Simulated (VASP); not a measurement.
# TiAl3 (Pmm2) in VASP: further runs

TiAl3 is run at these levels: r2SCAN; tasks: single point.

Everything below comes from runs of VASP 6.6.1. Logs are shortened: lines on timing, memory, paths and dates and some standing lists are left out, and cuts for length are marked.

## (1) The cell of the first run

The structure is orthorhombic, space group Pmm2 (No. 25). The conventional cell has a = 2.785 Å, b = 4.675 Å, c = 4.902 Å, α = 90.00°, β = 90.00°, γ = 90.00°. Within 3.7 Å of Ti (site symmetry mm2) lie 2 Ti at 2.78 Å and 10 Al at 2.82 to 2.85 Å. Within 3.7 Å of Al (site symmetry mm2) lie 8 Al at 2.78 to 2.85 Å and 4 Ti at 2.82 Å. Al (site symmetry mm2) has 8 Al at 2.78 to 2.84 Å and 4 Ti at 2.85 Å within 3.7 Å. Within 3.7 Å of Al (site symmetry mm2) lie 10 Al at 2.78 to 2.85 Å and 2 Ti at 2.83 Å.

## (2) Single point, r2SCAN

Input file POSCAR:

```
TiAl3
1.0
    2.7847609986      0.0000000000      0.0000000000
    0.0000000000      4.6745084989      0.0000000000
    0.0000000000      0.0000000000      4.9022640733
Ti Al
1 3
Direct
    0.0000000000      0.5000000000      0.1637640511
    0.5000000000      0.5000000000      0.6639014191
    0.5000000000      0.0000000000      0.3336653549
    0.0000000000      0.0000000000      0.8386681749
```

Input file INCAR.step1:

```
SYSTEM = TiAl3
PREC = Accurate
ENCUT = 520
ISMEAR = 0
SIGMA = 0.15
LREAL = .False.
LASPH = .True.
NELM = 60
NBANDS = 18
GGA = PE
ALGO = Normal
EDIFF = 1E-4
LWAVE = .True.
LCHARG = .False.
```

Input file INCAR.step2:

```
SYSTEM = TiAl3
PREC = Accurate
ENCUT = 520
EDIFF = 1E-7
ISMEAR = 0
SIGMA = 0.15
LREAL = .False.
LASPH = .True.
NELM = 60
ALGO = Normal
ISIF = 2
LWAVE = .False.
LCHARG = .False.
METAGGA = R2SCAN
LMIXTAU = .True.
NBANDS = 18
ISTART = 1
```

Input file KPOINTS:

```
Automatic mesh
0
Gamma
  12 8 8
  0 0 0
```

Potentials or basis: VASP PAW PBE potentials, release 64 (Ti_sv, Al).

Command:

```
cat potpaw_PBE.64/Ti_sv/POTCAR potpaw_PBE.64/Al/POTCAR > POTCAR
cp INCAR.step1 INCAR
mpirun -np 1 vasp_std > vasp.out
cp INCAR.step2 INCAR
mpirun -np 1 vasp_std > vasp.out
```

OUTCAR:

```text
SYSTEM = TiAl3
   PREC = Accurate
   ENCUT = 520
   EDIFF = 1E-7
   ISMEAR = 0
   LREAL = .False.
   LASPH = .True.
   NELM = 60
   ISIF = 2
   METAGGA = R2SCAN
   ISTART = 1

 ion  position               nearest neighbor table
   1  0.000  0.500  0.164-   2 2.82   2 2.82   2 2.82   2 2.82   4 2.83   4 2.83   3 2.85   3 2.85
                             3 2.85   3 2.85
   2  0.500  0.500  0.664-   1 2.82   1 2.82   1 2.82   1 2.82   3 2.84   3 2.84   4 2.85   4 2.85
                             4 2.85   4 2.85
   3  0.500  0.000  0.334-   4 2.80   4 2.80   4 2.84   4 2.84   2 2.84   2 2.84   1 2.85   1 2.85
                             1 2.85   1 2.85
   4  0.000  0.000  0.839-   3 2.80   3 2.80   1 2.83   1 2.83   3 2.84   3 2.84   2 2.85   2 2.85
                             2 2.85   2 2.85

  LATTYP: Found a simple orthorhombic cell.
 ALAT       =     2.7847609986
 B/A-ratio  =     1.6786031194
 C/A-ratio  =     1.7603895184

  Lattice vectors:

 A1 = (   2.7847609986,   0.0000000000,   0.0000000000)
 A2 = (   0.0000000000,   4.6745084989,   0.0000000000)
 A3 = (   0.0000000000,   0.0000000000,   4.9022640733)

Analysis of symmetry for initial positions (statically):
=====================================================================
 Subroutine PRICEL returns:
 Original cell was already a primitive cell.

 Routine SETGRP: Setting up the symmetry group for a
 simple orthorhombic supercell.

 Subroutine GETGRP returns: Found  4 space group operations
 (whereof  4 operations were pure point group operations)
 out of a pool of  8 trial point group operations.

The static configuration has the point symmetry C_2v.

Analysis of symmetry for dynamics (positions and initial velocities):
=====================================================================
 Subroutine PRICEL returns:
 Original cell was already a primitive cell.

 Routine SETGRP: Setting up the symmetry group for a
 simple orthorhombic supercell.

 Subroutine GETGRP returns: Found  4 space group operations
 (whereof  4 operations were pure point group operations)
 out of a pool of  8 trial point group operations.

The dynamic configuration has the point symmetry C_2v.

 Subroutine INISYM returns: Found  4 space group operations
 (whereof  4 operations are pure point group operations),
 and found     1 'primitive' translations

----------------------------------------------------------------------------------------

                                     Primitive cell

  volume of cell :      63.8147

  direct lattice vectors                    reciprocal lattice vectors
     2.784760999  0.000000000  0.000000000     0.359097244  0.000000000  0.000000000
     0.000000000  4.674508499  0.000000000     0.000000000  0.213926234  0.000000000
     0.000000000  0.000000000  4.902264073     0.000000000  0.000000000  0.203987379

  length of vectors
     2.784760999  4.674508499  4.902264073     0.359097244  0.213926234  0.203987379

  position of ions in fractional coordinates (direct lattice)
     0.000000000  0.500000000  0.163764051
     0.500000000  0.500000000  0.663901419
     0.500000000  0.000000000  0.333665355
     0.000000000  0.000000000  0.838668175

  ion indices of the primitive-cell ions
   primitive index   ion index
                 1           1
                 2           2
                 3           3
                 4           4

----------------------------------------------------------------------------------------

 KPOINTS: Automatic mesh

Automatic generation of k-mesh.
 Grid dimensions read from file:
 generate k-points for:   12    8    8

 Generating k-lattice:

  Cartesian coordinates                     Fractional coordinates (reciprocal lattice)
     0.029924770  0.000000000  0.000000000     0.083333333  0.000000000  0.000000000
     0.000000000  0.026740779  0.000000000     0.000000000  0.125000000  0.000000000
     0.000000000  0.000000000  0.025498422     0.000000000  0.000000000  0.125000000

  Length of vectors
     0.029924770  0.026740779  0.025498422

  Shift w.r.t. Gamma in fractional coordinates (k-lattice)
     0.000000000  0.000000000  0.000000000

 Subroutine IBZKPT returns following result:
 ===========================================

 Found    175 irreducible k-points:

 Following reciprocal coordinates:
            Coordinates               Weight
  0.000000  0.000000  0.000000      1.000000
  0.083333  0.000000  0.000000      2.000000
  0.166667  0.000000  0.000000      2.000000
  0.250000  0.000000  0.000000      2.000000
  0.333333  0.000000  0.000000      2.000000
  0.416667  0.000000  0.000000      2.000000
[... 16 lines left out ...]
  0.083333  0.375000  0.000000      4.000000
  0.166667  0.375000  0.000000      4.000000
 [... further k-points ...]
   k-points           NKPTS =    175   k-points in BZ     NKDIM =    175   number of bands    NBANDS=     18
   number of dos      NEDOS =    301   number of ions     NIONS =      4
   total plane-waves  NPLWV =  31104
   dimension x,y,z NGX =    24 NGY =   36 NGZ =   36
   dimension x,y,z NGXF=    48 NGYF=   72 NGZF=   72
   ions per type =               1   3
   NGX,Y,Z   is equivalent  to a cutoff of  14.33, 12.80, 12.21 a.u.
   NGXF,Y,Z  is equivalent  to a cutoff of  28.66, 25.61, 24.42 a.u.
 SYSTEM =  TiAl3
   PREC   = accura    normal or accurate (medium, high low for compatibility)
   ISTART =      1    job   : 0-new  1-cont  2-samecut
   ICHARG =      0    charge: 1-file 2-atom 10-const
   ISPIN  =      1    spin polarized calculation?
   LNONCOLLINEAR =      F non collinear calculations
   LSORBIT =      F    spin-orbit coupling
   LASPH  =      T    aspherical Exc in radial PAW
   ENCUT  =  520.0 eV  38.22 Ry    6.18 a.u.   5.18  8.69  9.11*2*pi/ulx,y,z
   NELM   =     60;   NELMIN=  2; NELMDL=  0     # of ELM steps
   EDIFF  = 0.1E-06   stopping-criterion for ELM
   LREAL  =      F    real-space projection
   EDIFFG = 0.1E-05   stopping-criterion for IOM
   NSW    =      0    number of steps for IOM
   IBRION =     -1    ionic relax: 0-MD 1-quasi-New 2-CG
   NFREE  =      0    steps in history (QN), initial steepest desc. (CG)
   ISIF   =      2    stress and relaxation
   ISYM   =      2    0-nonsym 1-usesym 2-fastsym
   POTIM  = 0.5000    time-step for ionic-motion
   TEBEG  =    0.0;   TEEND  =   0.0 temperature during run
   PSTRESS=    0.0 pullay stress
   NELECT =      21.0000    total number of electrons
   NUPDOWN=      -1.0000    fix difference up-down
   EMIN   =  10.00;   EMAX   =-10.00  energy-range for DOS
   EFERMI =   0.00;   METHOD = LEGACY
   ISMEAR =     0;   SIGMA  =   0.15  broadening in eV -4-tet -1-fermi 0-gaus
   EFERMI_NEDOS =   21; number of points for ismear=-14 and -15
   IALGO  =     38    algorithm
   IMIX   =      4    mixing-type and parameters
     AMIX     =   0.40;   BMIX     =  1.00
     AMIX_MAG =   1.60;   BMIX_MAG =  1.00
  volume/ion in A,a.u.               =      15.95       107.66
  Fermi-wavevector in a.u.,A,eV,Ry     =   1.130250  2.135862 17.380958  1.277464
  Thomas-Fermi vector in A             =   2.266946
   LORBIT       =      0    0 simple, 1 ext, 2 COOP (PROOUT), +10 PAW based schemes
   METAGGA = R2SCAN    functional components
   LHFCALC =     F    Hartree Fock is set to
   AEXX    =    0.0000 exact exchange contribution
   IVDW    =     0    specifies the selected vdW correction
   LEPSILON=     F    determine dielectric tensor
   LRPA    =     F    only Hartree local field effects (RPA)
 non-spin polarized calculation
 Gauss-broadening in eV      SIGMA  =   0.15
  energy-cutoff  :      520.00
  volume of cell :       63.81
 maximum number of plane-waves:      1744
 NGX is ok and might be reduce to    24

 number of electron      21.0000001 magnetization

 Free energy of the ion-electron system (eV)
  ---------------------------------------------------
  ext. energy  EPLUGINS =         0.00000000
  ---------------------------------------------------
  free energy    TOTEN  =       -34.22130822 eV

  energy without entropy =      -34.19306745  energy(sigma->0) =      -34.20718783

 E-fermi :   8.2841     XC(G=0): -11.4791

 val. band max:        8.2707149086   @ k =   0.0833   0.5000   0.3750
 cond. band min:       8.2905183013   @ k =   0.5000   0.2500   0.0000
 fundamental gap:      0.0198033928
 Fermi energy:         8.2841183220

 k-point     1 :       0.0000    0.0000    0.0000
  band No.  band energies     occupation
      1     -50.5294      2.00000
      2     -25.8256      2.00000
      3     -25.8229      2.00000
      4     -25.3780      2.00000
      5      -2.6121      2.00000
      6       2.7965      2.00000
[... 10 lines left out ...]
     17      14.5505      0.00000
     18      15.0326      0.00000

 k-point     2 :       0.0833    0.0000    0.0000
  band No.  band energies     occupation
      1     -50.5247      2.00000
      2     -25.8212      2.00000
      3     -25.8184      2.00000
      4     -25.4162      2.00000
      5      -2.4690      2.00000
      6       2.9246      2.00000
[... 10 lines left out ...]
     17      14.2257      0.00000
     18      14.5562      0.00000

 k-point     3 :       0.1667    0.0000    0.0000
  band No.  band energies     occupation
      1     -50.5117      2.00000
      2     -25.8090      2.00000
      3     -25.8059      2.00000
      4     -25.5195      2.00000
      5      -2.0422      2.00000
      6       3.3052      2.00000
[... 10 lines left out ...]
     17      12.8986      0.00000
     18      14.5626      0.00000

 k-point     4 :       0.2500    0.0000    0.0000
  band No.  band energies     occupation
      1     -50.4940      2.00000
      2     -25.7923      2.00000
      3     -25.7889      2.00000
      4     -25.6588      2.00000
      5      -1.3383      2.00000
      6       3.9246      2.00000
[... 375 lines left out ...]
      4     -25.3780      2.00000
      5      -1.6762      2.00000
      6       0.3788      2.00000
[... 10 lines left out ...]
     17      16.1802      0.00000
     18      16.8842      0.00000

 k-point    23 :       0.0833    0.3750    0.0000
  band No.  band energies     occupation
      1     -50.5246      2.00000
      2     -25.8246      2.00000
      3     -25.8180      2.00000
      4     -25.4161      2.00000
      5      -1.5390      2.00000
      6       0.5159      2.00000
[... 10 lines left out ...]
     17      15.0702      0.00000
     18      16.3162      0.00000

 k-point    24 :       0.1667    0.3750    0.0000
  band No.  band energies     occupation
      1     -50.5117      2.00000
      2     -25.8122      2.00000
      3     -25.8056      2.00000
      4     -25.5194      2.00000
      5      -1.1297      2.00000
      6       0.9236      2.00000
[... 10 lines left out ...]
     17      13.4588      0.00000
     18      14.5666      0.00000

 [... further k-points ...]

------------------------ aborting loop because EDIFF is reached ----------------------------------------

  FORCE on cell =-STRESS in cart. coord.  units (eV):
  Direction    XX          YY          ZZ          XY          YZ          ZX
  --------------------------------------------------------------------------------------
  -------------------------------------------------------------------------------------
  Total       -0.0534908     -0.0861909      0.0563262      0.0000000      0.0000000      0.0000000
  in kB       -1.3429774     -2.1639706      1.4141661      0.0000000      0.0000000      0.0000000
  external PRESSURE =      -0.6975939 kB  Pullay stress =       0.0000000 kB

 VOLUME and BASIS-vectors are now :
 -----------------------------------------------------------------------------
  energy-cutoff  :      520.00
  volume of cell :       63.81
      direct lattice vectors                 reciprocal lattice vectors
     2.784760999  0.000000000  0.000000000     0.359097244  0.000000000  0.000000000
     0.000000000  4.674508499  0.000000000     0.000000000  0.213926234  0.000000000
     0.000000000  0.000000000  4.902264073     0.000000000  0.000000000  0.203987379

 POSITION                                       TOTAL-FORCE (eV/Angst)
 -----------------------------------------------------------------------------------
      0.00000      2.33725      0.80281         0.000000      0.000000     -0.014795
      1.39238      2.33725      3.25462         0.000000      0.000000      0.013850
      1.39238      0.00000      1.63572         0.000000      0.000000      0.005904
      0.00000      0.00000      4.11137         0.000000      0.000000     -0.004959
 -----------------------------------------------------------------------------------
    total drift:                               -0.000000      0.000000      0.000401

  FREE ENERGIE OF THE ION-ELECTRON SYSTEM (eV)
  ---------------------------------------------------
  free  energy   TOTEN  =       -34.2213082160 eV

  energy  without entropy=      -34.1930674486  energy(sigma->0) =      -34.20718783
```

Wall time 11 min (1 thread of Intel Xeon 8259CL, shared host); peak memory 0.32 GiB.

Results:

* Free energy: -34.2213 eV
* Pressure: -0.1 GPa
* Largest force: 0.015 eV/Å
* Band gap on the k mesh: zero (an odd number of electrons rules out a gap without spin polarisation)

Forces on the atoms (eV/Å):
```
Ti   0.000  0.000 -0.015
Al   0.000  0.000  0.014
Al   0.000  0.000  0.006
Al   0.000  0.000 -0.005
```

Stress tensor (GPa, compression positive):
```
-0.13  0.00  0.00
 0.00 -0.22  0.00
 0.00  0.00  0.14
```

Levels at points of the mesh, in eV from the Fermi level:
| k point | band 8 | band 9 | band 10 | band 11 | band 12 | band 13 | band 14 | band 15 |
| --- | --- | --- | --- | --- | --- | --- | --- | --- |
| (0.00, 0.00, 0.00) | -3.95 | -2.87 | -0.90 | -0.49 | 2.76 | 2.78 | 2.80 | 2.82 |
| (0.50, 0.00, 0.00) | -2.11 | -1.85 | 0.47 | 0.71 | 0.74 | 1.41 | 1.73 | 2.55 |
| (0.00, 0.50, 0.00) | -3.42 | -2.29 | -1.75 | -0.21 | 2.67 | 2.76 | 2.91 | 3.27 |
| (0.50, 0.50, 0.00) | -3.40 | -1.79 | -0.52 | -0.22 | 0.91 | 1.16 | 1.42 | 3.49 |
| (0.00, 0.00, 0.50) | -2.44 | -2.30 | -1.36 | -0.38 | 2.44 | 2.66 | 2.83 | 3.32 |
| (0.50, 0.00, 0.50) | -3.63 | -1.39 | -0.16 | -0.08 | 0.65 | 1.25 | 2.13 | 3.52 |
| (0.00, 0.50, 0.50) | -5.23 | -0.26 | -0.06 | 0.80 | 2.69 | 2.70 | 3.76 | 5.22 |
| (0.50, 0.50, 0.50) | -3.49 | -3.07 | -2.83 | -0.87 | -0.20 | 1.17 | 2.33 | 2.63 |

Caveat: the PAW data sets were made with another functional, which shifts forces and pressure a little.

## (3) Single point, r2SCAN

POSCAR is that of step 2.

Input file INCAR.step1:

```
PREC     = Accurate       # precision mode
ENCUT    = 520            # plane-wave cutoff, eV
ISMEAR   = 0              # smearing method
SIGMA    = 0.1            # smearing width, eV
LREAL    = F              # projectors in reciprocal space
LASPH    = T              # aspherical terms in the spheres
NELM     = 80             # most SCF steps
NBANDS   = 18             # bands
GGA      = PE             # functional
ALGO     = Normal         # electronic algorithm
EDIFF    = 1E-4           # SCF threshold, eV
LWAVE    = T              # write WAVECAR
LCHARG   = F              # write CHGCAR
```

Input file INCAR.step2:

```
PREC     = Accurate       # precision mode
ENCUT    = 520            # plane-wave cutoff, eV
EDIFF    = 1E-6           # SCF threshold, eV
ISMEAR   = 0              # smearing method
SIGMA    = 0.1            # smearing width, eV
LREAL    = F              # projectors in reciprocal space
LASPH    = T              # aspherical terms in the spheres
NELM     = 80             # most SCF steps
ALGO     = Normal         # electronic algorithm
ISIF     = 2              # what is computed and relaxed
LWAVE    = F              # write WAVECAR
LCHARG   = T              # write CHGCAR
METAGGA  = R2SCAN         # meta-GGA
LMIXTAU  = T            
LELF     = T              # ELF
LVHAR    = T            
NBANDS   = 18             # bands
ISTART   = 1
```

Input file KPOINTS:

```
regular mesh
0
Gamma
  14 10 10
```

Potentials or basis: VASP PAW PBE potentials, release 64 (Ti_sv, Al).

Command:

```
cat potpaw_PBE.64/Ti_sv/POTCAR potpaw_PBE.64/Al/POTCAR > POTCAR
cp INCAR.step1 INCAR
mpirun -np 1 vasp_std > vasp.out
cp INCAR.step2 INCAR
mpirun -np 1 vasp_std > vasp.out
```

Run time: 14 min. Hardware: 1 thread of Intel Xeon 8259CL, shared host; peak memory 0.42 GiB.

The run converged. Its results:

| Quantity | Value |
| --- | --- |
| Free energy | -34.2200 eV |
| Pressure | -0.1 GPa |
| Largest force | 0.014 eV/Å |
| Band gap on the k mesh | zero (an odd number of electrons rules out a gap without spin polarisation) |

Forces in eV/Å, atoms in the order of the input:
```
Ti   0.000  0.000  0.000
Al   0.000  0.000  0.004
Al   0.000  0.000  0.009
Al   0.000  0.000 -0.014
```

Levels at points of the mesh, in eV from the Fermi level:
```tsv
k point	band 9	band 10	band 11	band 12	band 13	band 14
(0.00, 0.00, 0.00)	-2.86	-0.89	-0.48	2.76	2.79	2.82
(0.50, 0.00, 0.00)	-1.84	0.49	0.72	0.76	1.42	1.74
(0.00, 0.50, 0.00)	-2.27	-1.74	-0.20	2.68	2.77	2.92
(0.50, 0.50, 0.00)	-1.78	-0.51	-0.20	0.92	1.18	1.44
(0.00, 0.00, 0.50)	-2.28	-1.35	-0.37	2.45	2.66	2.84
(0.50, 0.00, 0.50)	-1.38	-0.14	-0.07	0.66	1.27	2.15
(0.00, 0.50, 0.50)	-0.25	-0.05	0.81	2.69	2.70	3.78
(0.50, 0.50, 0.50)	-3.05	-2.82	-0.86	-0.19	1.18	2.34
```

Caveat: the PAW data sets were made with another functional, which shifts forces and pressure a little.
